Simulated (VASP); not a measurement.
# TePb (Fm-3m) in VASP: further runs

Aim: see how the results for TePb move with the level of theory and the settings. Levels: LDA, PBEsol. Tasks: single point.

Everything below comes from runs of VASP 6.6.1. Logs are shortened: lines on timing, memory, paths and dates and some standing lists are left out, and cuts for length are marked.

## 1. The cell of the first run

The structure is cubic, space group Fm-3m (No. 225). The conventional cell has a = 6.536 Å, b = 6.536 Å, c = 6.536 Å, α = 90.00°, β = 90.00°, γ = 90.00°. Te (site symmetry m-3m) has 6 Pb at 3.27 Å within 4.3 Å. Pb (site symmetry m-3m) has 6 Te at 3.27 Å within 4.3 Å.

## 2. Single point, LDA

The input, INCAR:

```
SYSTEM = TePb
  PREC = Accurate
  ENCUT = 500
  EDIFF = 1E-6
  ISMEAR = 0
  SIGMA = 0.01
  LREAL = .False.
  LASPH = .True.
  NELM = 120
  ALGO = Normal
  ISIF = 2
  LWAVE = .False.
  LCHARG = .False.
  GGA = CA
  NBANDS = 17
  GGA_COMPAT = .False.
```

The input, KPOINTS:

```
regular mesh
0
Gamma
  2 2 2
  0 0 0
```

The input, POSCAR:

```
TePb
1.0
    0.0000000000      3.2678555508      3.2678555508
    3.2678555508      0.0000000000      3.2678555508
    3.2678555508      3.2678555508      0.0000000000
Te Pb
1 1
Direct
    0.5000000000      0.5000000000      0.5000000000
    0.0000000000      0.0000000000      0.0000000000
```

Potentials or basis: VASP PAW LDA potentials, release 64 (Te, Pb_d).

The run is started by

```console
$ cat potpaw_LDA.64/Te/POTCAR potpaw_LDA.64/Pb_d/POTCAR > POTCAR
$ mpirun -np 1 vasp_std > vasp.out
```

OUTCAR:

```text
SYSTEM = TePb
   PREC = Accurate
   ENCUT = 500
   EDIFF = 1E-6
   ISMEAR = 0
   LREAL = .False.
   LASPH = .True.
   NELM = 120
   ISIF = 2
   GGA = CA

 ion  position               nearest neighbor table
   1  0.500  0.500  0.500-   2 3.27   2 3.27   2 3.27   2 3.27   2 3.27   2 3.27
   2  0.000  0.000  0.000-   1 3.27   1 3.27   1 3.27   1 3.27   1 3.27   1 3.27

  LATTYP: Found a face centered cubic cell.
 ALAT       =     6.5357111016

  Lattice vectors:

 A1 = (   0.0000000000,   3.2678555508,   3.2678555508)
 A2 = (   3.2678555508,   0.0000000000,   3.2678555508)
 A3 = (   3.2678555508,   3.2678555508,   0.0000000000)

Analysis of symmetry for initial positions (statically):
=====================================================================
 Subroutine PRICEL returns:
 Original cell was already a primitive cell.

 Routine SETGRP: Setting up the symmetry group for a
 face centered cubic supercell.

 Subroutine GETGRP returns: Found 48 space group operations
 (whereof 48 operations were pure point group operations)
 out of a pool of 48 trial point group operations.

The static configuration has the point symmetry O_h .

Analysis of symmetry for dynamics (positions and initial velocities):
=====================================================================
 Subroutine PRICEL returns:
 Original cell was already a primitive cell.

 Routine SETGRP: Setting up the symmetry group for a
 face centered cubic supercell.

 Subroutine GETGRP returns: Found 48 space group operations
 (whereof 48 operations were pure point group operations)
 out of a pool of 48 trial point group operations.

The dynamic configuration has the point symmetry O_h .

 Subroutine INISYM returns: Found 48 space group operations
 (whereof 48 operations are pure point group operations),
 and found     1 'primitive' translations

----------------------------------------------------------------------------------------

                                     Primitive cell

  volume of cell :      69.7941

  direct lattice vectors                    reciprocal lattice vectors
     0.000000000  3.267855551  3.267855551    -0.153005539  0.153005539  0.153005539
     3.267855551  0.000000000  3.267855551     0.153005539 -0.153005539  0.153005539
     3.267855551  3.267855551  0.000000000     0.153005539  0.153005539 -0.153005539

  length of vectors
     4.621445640  4.621445640  4.621445640     0.265013367  0.265013367  0.265013367

  position of ions in fractional coordinates (direct lattice)
     0.500000000  0.500000000  0.500000000
     0.000000000  0.000000000  0.000000000

  ion indices of the primitive-cell ions
   primitive index   ion index
                 1           1
                 2           2

----------------------------------------------------------------------------------------

 KPOINTS: regular mesh

Automatic generation of k-mesh.
 Grid dimensions read from file:
 generate k-points for:    2    2    2

 Generating k-lattice:

  Cartesian coordinates                     Fractional coordinates (reciprocal lattice)
    -0.076502770  0.076502770  0.076502770     0.500000000  0.000000000  0.000000000
     0.076502770 -0.076502770  0.076502770     0.000000000  0.500000000  0.000000000
     0.076502770  0.076502770 -0.076502770     0.000000000  0.000000000  0.500000000

  Length of vectors
     0.132506684  0.132506684  0.132506684

  Shift w.r.t. Gamma in fractional coordinates (k-lattice)
     0.000000000  0.000000000  0.000000000

 Subroutine IBZKPT returns following result:
 ===========================================

 Found      3 irreducible k-points:

 Following reciprocal coordinates:
            Coordinates               Weight
  0.000000  0.000000  0.000000      1.000000
  0.500000  0.000000  0.000000      4.000000
  0.500000  0.500000  0.000000      3.000000
   k-points           NKPTS =      3   k-points in BZ     NKDIM =      3   number of bands    NBANDS=     17
   number of dos      NEDOS =    301   number of ions     NIONS =      2
   total plane-waves  NPLWV =  46656
   dimension x,y,z NGX =    36 NGY =   36 NGZ =   36
   dimension x,y,z NGXF=    72 NGYF=   72 NGZF=   72
   ions per type =               1   1
   NGX,Y,Z   is equivalent  to a cutoff of  12.95, 12.95, 12.95 a.u.
   NGXF,Y,Z  is equivalent  to a cutoff of  25.90, 25.90, 25.90 a.u.
 SYSTEM =  TePb
   PREC   = accura    normal or accurate (medium, high low for compatibility)
   ISTART =      0    job   : 0-new  1-cont  2-samecut
   ICHARG =      2    charge: 1-file 2-atom 10-const
   ISPIN  =      1    spin polarized calculation?
   LNONCOLLINEAR =      F non collinear calculations
   LSORBIT =      F    spin-orbit coupling
   LASPH  =      T    aspherical Exc in radial PAW
   ENCUT  =  500.0 eV  36.75 Ry    6.06 a.u.   8.43  8.43  8.43*2*pi/ulx,y,z
   NELM   =    120;   NELMIN=  2; NELMDL= -5     # of ELM steps
   EDIFF  = 0.1E-05   stopping-criterion for ELM
   LREAL  =      F    real-space projection
   EDIFFG = 0.1E-04   stopping-criterion for IOM
   NSW    =      0    number of steps for IOM
   IBRION =     -1    ionic relax: 0-MD 1-quasi-New 2-CG
   NFREE  =      0    steps in history (QN), initial steepest desc. (CG)
   ISIF   =      2    stress and relaxation
   ISYM   =      2    0-nonsym 1-usesym 2-fastsym
   POTIM  = 0.5000    time-step for ionic-motion
   TEBEG  =    0.0;   TEEND  =   0.0 temperature during run
   PSTRESS=    0.0 pullay stress
   NELECT =      20.0000    total number of electrons
   NUPDOWN=      -1.0000    fix difference up-down
   EMIN   =  10.00;   EMAX   =-10.00  energy-range for DOS
   EFERMI =   0.00;   METHOD = LEGACY
   ISMEAR =     0;   SIGMA  =   0.01  broadening in eV -4-tet -1-fermi 0-gaus
   EFERMI_NEDOS =   21; number of points for ismear=-14 and -15
   IALGO  =     38    algorithm
   IMIX   =      4    mixing-type and parameters
     AMIX     =   0.40;   BMIX     =  1.00
     AMIX_MAG =   1.60;   BMIX_MAG =  1.00
  volume/ion in A,a.u.               =      34.90       235.50
  Fermi-wavevector in a.u.,A,eV,Ry     =   1.079308  2.039596 15.849499  1.164905
  Thomas-Fermi vector in A             =   2.215269
   LORBIT       =      0    0 simple, 1 ext, 2 COOP (PROOUT), +10 PAW based schemes
   GGA     = CA    functional components
   LHFCALC =     F    Hartree Fock is set to
   AEXX    =    0.0000 exact exchange contribution
   IVDW    =     0    specifies the selected vdW correction
   LEPSILON=     F    determine dielectric tensor
   LRPA    =     F    only Hartree local field effects (RPA)
 non-spin polarized calculation
 Gauss-broadening in eV      SIGMA  =   0.01
  energy-cutoff  :      500.00
  volume of cell :       69.79
 maximum number of plane-waves:      1807
 NGX is ok and might be reduce to    36
   NGX = 17   NGY = 17   NGZ = 17

 number of electron      20.0000002 magnetization

 Free energy of the ion-electron system (eV)
  ---------------------------------------------------
  ext. energy  EPLUGINS =         0.00000000
  ---------------------------------------------------
  free energy    TOTEN  =        -7.08931153 eV

  energy without entropy =       -7.08931153  energy(sigma->0) =       -7.08931153

 E-fermi :   5.2410     XC(G=0):  -9.3797

 val. band max:        5.1787058603   @ k =   0.5000   0.0000   0.0000
 cond. band min:       5.6784418417   @ k =   0.5000   0.0000   0.0000
 fundamental gap:      0.4997359815
 Fermi energy:         5.2409648605

 k-point     1 :       0.0000    0.0000    0.0000
  band No.  band energies     occupation
      1     -11.9478      2.00000
      2     -11.9478      2.00000
      3     -11.9474      2.00000
      4     -11.9474      2.00000
      5     -11.9474      2.00000
      6      -6.5570      2.00000
[... 9 lines left out ...]
     16      10.8989      0.00000
     17      12.3733      0.00000

 k-point     2 :       0.5000    0.0000    0.0000
  band No.  band energies     occupation
      1     -11.9603      2.00000
      2     -11.9603      2.00000
      3     -11.9450      2.00000
      4     -11.9315      2.00000
      5     -11.9315      2.00000
      6      -4.9699      2.00000
[... 9 lines left out ...]
     16      14.3378      0.00000
     17      14.3378      0.00000

 k-point     3 :       0.5000    0.5000    0.0000
  band No.  band energies     occupation
      1     -11.9924      2.00000
      2     -11.9557      2.00000
      3     -11.9382      2.00000
      4     -11.9252      2.00000
      5     -11.9252      2.00000
      6      -4.8315      2.00000
[... 9 lines left out ...]
     16      15.7236      0.00000
     17      15.8408      0.00000

------------------------ aborting loop because EDIFF is reached ----------------------------------------

  FORCE on cell =-STRESS in cart. coord.  units (eV):
  Direction    XX          YY          ZZ          XY          YZ          ZX
  --------------------------------------------------------------------------------------
  -------------------------------------------------------------------------------------
  Total        1.5954232      1.5954232      1.5954232      0.0000000     -0.0000000      0.0000000
  in kB       36.6241816     36.6241816     36.6241816      0.0000000     -0.0000000      0.0000000
  external PRESSURE =      36.6241816 kB  Pullay stress =       0.0000000 kB

 VOLUME and BASIS-vectors are now :
 -----------------------------------------------------------------------------
  energy-cutoff  :      500.00
  volume of cell :       69.79
      direct lattice vectors                 reciprocal lattice vectors
     0.000000000  3.267855551  3.267855551    -0.153005539  0.153005539  0.153005539
     3.267855551  0.000000000  3.267855551     0.153005539 -0.153005539  0.153005539
     3.267855551  3.267855551  0.000000000     0.153005539  0.153005539 -0.153005539

 POSITION                                       TOTAL-FORCE (eV/Angst)
 -----------------------------------------------------------------------------------
      3.26786      3.26786      3.26786         0.000000      0.000000      0.000000
      0.00000      0.00000      0.00000         0.000000      0.000000      0.000000
 -----------------------------------------------------------------------------------
    total drift:                               -0.000000      0.000000      0.000000

  FREE ENERGIE OF THE ION-ELECTRON SYSTEM (eV)
  ---------------------------------------------------
  free  energy   TOTEN  =        -7.0893115324 eV

  energy  without entropy=       -7.0893115324  energy(sigma->0) =       -7.08931153
```

It took 4.4 s on 1 thread of AMD EPYC 7R13 (Zen 3), shared host; peak memory 0.14 GiB.

What came out:

| Item | Value |
| --- | --- |
| Free energy | -7.0893 eV |
| Pressure | 3.7 GPa |
| Band gap on the k mesh | 0.50 eV |

Caveat: the k points lie up to 0.83 Å⁻¹ apart; spin-orbit coupling is left out, which moves the levels of the heavy elements. A k mesh can miss the band edges.

## 3. Single point, PBEsol

The input, INCAR:

```
PREC = Accurate
ENCUT = 500
EDIFF = 1E-6
ISMEAR = 0
SIGMA = 0.01
LREAL = False
LASPH = True
NELM = 120
ALGO = Normal
ISIF = 2
LWAVE = False
LCHARG = False
GGA = PS
NBANDS = 17
GGA_COMPAT = False
```

The input, KPOINTS:

```
regular mesh
0
Gamma
  2 2 2
```

POSCAR is that of step 2.

Potentials or basis: VASP PAW PBE potentials, release 64 (Te, Pb_d).

The run is started by

```console
$ cat potpaw_PBE.64/Te/POTCAR potpaw_PBE.64/Pb_d/POTCAR > POTCAR
$ mpirun -np 1 vasp_std > vasp.out
```

OUTCAR:

```text
PREC = Accurate
   ENCUT = 500
   EDIFF = 1E-6
   ISMEAR = 0
   LREAL = False
   LASPH = True
   NELM = 120
   ISIF = 2
   GGA = PS

 ion  position               nearest neighbor table
   1  0.500  0.500  0.500-   2 3.27   2 3.27   2 3.27   2 3.27   2 3.27   2 3.27
   2  0.000  0.000  0.000-   1 3.27   1 3.27   1 3.27   1 3.27   1 3.27   1 3.27

  LATTYP: Found a face centered cubic cell.
 ALAT       =     6.5357111016

  Lattice vectors:

 A1 = (   0.0000000000,   3.2678555508,   3.2678555508)
[... 223 lines left out ...]
------------------------ aborting loop because EDIFF is reached ----------------------------------------

  FORCE on cell =-STRESS in cart. coord.  units (eV):
  Direction    XX          YY          ZZ          XY          YZ          ZX
  --------------------------------------------------------------------------------------
  -------------------------------------------------------------------------------------
  Total        2.1304701      2.1304701      2.1304701      0.0000000     -0.0000000      0.0000000
  in kB       48.9066006     48.9066006     48.9066006      0.0000000     -0.0000000      0.0000000
  external PRESSURE =      48.9066006 kB  Pullay stress =       0.0000000 kB

 VOLUME and BASIS-vectors are now :
 -----------------------------------------------------------------------------
  energy-cutoff  :      500.00
  volume of cell :       69.79
      direct lattice vectors                 reciprocal lattice vectors
     0.000000000  3.267855551  3.267855551    -0.153005539  0.153005539  0.153005539
     3.267855551  0.000000000  3.267855551     0.153005539 -0.153005539  0.153005539
     3.267855551  3.267855551  0.000000000     0.153005539  0.153005539 -0.153005539

 POSITION                                       TOTAL-FORCE (eV/Angst)
 -----------------------------------------------------------------------------------
      3.26786      3.26786      3.26786        -0.000000     -0.000000      0.000000
      0.00000      0.00000      0.00000         0.000000      0.000000      0.000000
 -----------------------------------------------------------------------------------
    total drift:                               -0.000000      0.000000      0.000000

  FREE ENERGIE OF THE ION-ELECTRON SYSTEM (eV)
  ---------------------------------------------------
  free  energy   TOTEN  =        -6.6272932627 eV

  energy  without entropy=       -6.6272932627  energy(sigma->0) =       -6.62729326
```

OSZICAR:

```text
N       E                     dE             d eps       ncg     rms          rms(c)
DAV:   1     0.152366325514E+03    0.15237E+03   -0.89041E+03   102   0.112E+03
DAV:   2     0.304056877516E+01   -0.14933E+03   -0.14505E+03   111   0.289E+02
DAV:   3    -0.683091779322E+01   -0.98715E+01   -0.98291E+01   144   0.829E+01
DAV:   4    -0.706324584998E+01   -0.23233E+00   -0.23224E+00   108   0.146E+01
DAV:   5    -0.707706907122E+01   -0.13823E-01   -0.13823E-01   160   0.327E+00    0.299E+00
DAV:   6    -0.667055277633E+01    0.40652E+00   -0.75305E-01   139   0.539E+00    0.174E+00
DAV:   7    -0.662476338849E+01    0.45789E-01   -0.31130E-01   135   0.245E+00    0.981E-01
DAV:   8    -0.662810998023E+01   -0.33466E-02   -0.29429E-02   131   0.190E+00    0.210E-01
DAV:   9    -0.662724021961E+01    0.86976E-03   -0.46223E-03   154   0.683E-01    0.118E-01
DAV:  10    -0.662728621537E+01   -0.45996E-04   -0.37148E-04   124   0.113E-01    0.445E-02
DAV:  11    -0.662729555900E+01   -0.93436E-05   -0.40457E-05   144   0.572E-02    0.211E-02
DAV:  12    -0.662729338141E+01    0.21776E-05   -0.87171E-06   116   0.123E-02    0.411E-03
DAV:  13    -0.662729326273E+01    0.11867E-06   -0.80494E-07   114   0.483E-03
   1 F= -.66272933E+01 E0= -.66272933E+01  d E =-.865198E-24
```

Wall time 6.1 s (1 thread of AMD EPYC 7R13 (Zen 3), shared host); peak memory 0.17 GiB.

What came out:

```yaml
Free_energy: -6.6273 eV
Pressure: 4.9 GPa
Band_gap_on_the_k_mesh: 0.57 eV
```

Caveat: the k points lie up to 0.83 Å⁻¹ apart; the PAW data sets were made with another functional, which shifts forces and pressure a little; spin-orbit coupling is left out, which moves the levels of the heavy elements. A k mesh can miss the band edges.
